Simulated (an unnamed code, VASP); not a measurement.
**PbO in VASP and in the unnamed code**

The input INCAR:

```
SYSTEM = PbO
ALGO = Normal
EDIFF = 1E-6
ENCUT = 520
GGA = PE
ISIF = 2
ISMEAR = -1
LASPH = .TRUE.
LCHARG = .TRUE.
LELF = .TRUE.
LREAL = .FALSE.
LVHAR = .TRUE.
LWAVE = .FALSE.
NBANDS = 28
NELM = 60
PREC = Accurate
SIGMA = 0.02
```

File KPOINTS:

```
k-points
0
G
  6 6 6
  0 0 0
```

File POSCAR:

```
PbO
1.0
    3.9306488567      0.0000000000      0.0000000000
    0.0000000000      3.9306488567      0.0000000000
    0.0000000000      0.0000000000      5.1020935436
Pb O
2 2
Direct
    0.0000000000      0.5000000000      0.2357271360
    0.5000000000      0.0000000000      0.7642728640
    0.0000000000      0.0000000000      0.0000000000
    0.5000000000      0.5000000000      0.0000000000
```

Input for the unnamed code:

```yaml
crystal:
  lattice:
    - [3.9306488567, 0.0, 0.0]
    - [0.0, 3.9306488567, 0.0]
    - [0.0, 0.0, 5.1020935436]
  atoms:
    - { symbol: Pb, position: [0.0, 0.5, 0.235727136] }
    - { symbol: Pb, position: [0.5, 0.0, 0.764272864] }
    - { symbol: O, position: [0.0, 0.0, 0.0] }
    - { symbol: O, position: [0.5, 0.5, 0.0] }
kpoints:
  mp_grid: { grid: [6, 6, 6] }
  band_path:
    path:
      - [0.0, 0.0, 0.0]
      - [0.0, 0.5, 0.0]
      - [0.5, 0.5, 0.0]
      - [0.0, 0.0, 0.5]
      - [0.0, 0.5, 0.5]
      - [0.5, 0.5, 0.5]
      - [-0.041667, -0.03125, 0.0]
    npoints: 1
hamiltonian:
  xc: pbe
scf:
  occupations: { method: fermi_dirac, width: 0.02 }
  n_extra_bands: 5
output:
  forces: true
  stress: true
  eigenvalues: true
  write_density: true
  write_potential: true
  elf: true
  volumetric_format: npy
```

Change from the starting cell: epitaxial_xy strain -1.2%.

Alike in both runs: task single point; functional PBE; k mesh 6 × 6 × 6; occupations fermi-dirac, width 0.02 eV; no spin polarisation.

|  | VASP | unnamed code |
| --- | --- | --- |
| version | VASP 6.6.1 | unnamed code |
| potentials or method | VASP PAW PBE potentials, release 64 (Pb_d, O) | plane waves, PAW |
| plane-wave cutoff (eV) | 520 | 420 |
| valence electrons in the cell | 40 | 40 |

```csv
,VASP,unnamed code,unnamed code less VASP
gap on the k mesh at the Fermi level (eV),1.15,1.14,-0.009
pressure (GPa),5.6,5.6,-0.08
"traceless stress, the component that is largest in VASP (GPa)",-1.59,-1.58,+0.011
rms of the force components (eV/Å),0.174,0.156,-0.0183
```

Atom by atom the forces differ by 0.018 eV/Å (rms over components). The functional is the same, so the differences come from potentials, cutoffs and numerics.

Spin-orbit coupling is off throughout.

Cost of the runs:

|  | VASP | unnamed code |
| --- | --- | --- |
| wall time | not given | 1.5 s |
| run on | 1 core | 4 threads |
| processor | Intel Xeon Platinum 8259CL (Skylake/Cascade Lake) | Arm Neoverse V2 |
| launch command | `mpirun -np 1 vasp_std > vasp.out` | `dft run input.yaml --threads 4 --pin off --max-ram 5529MiB --backend cpu --events-out ev --progress --plain --runs-dir out` |

Each run was timed once on a host shared with other jobs, which can slow it. A time includes anything else that the run computed. The unnamed code was a development build.
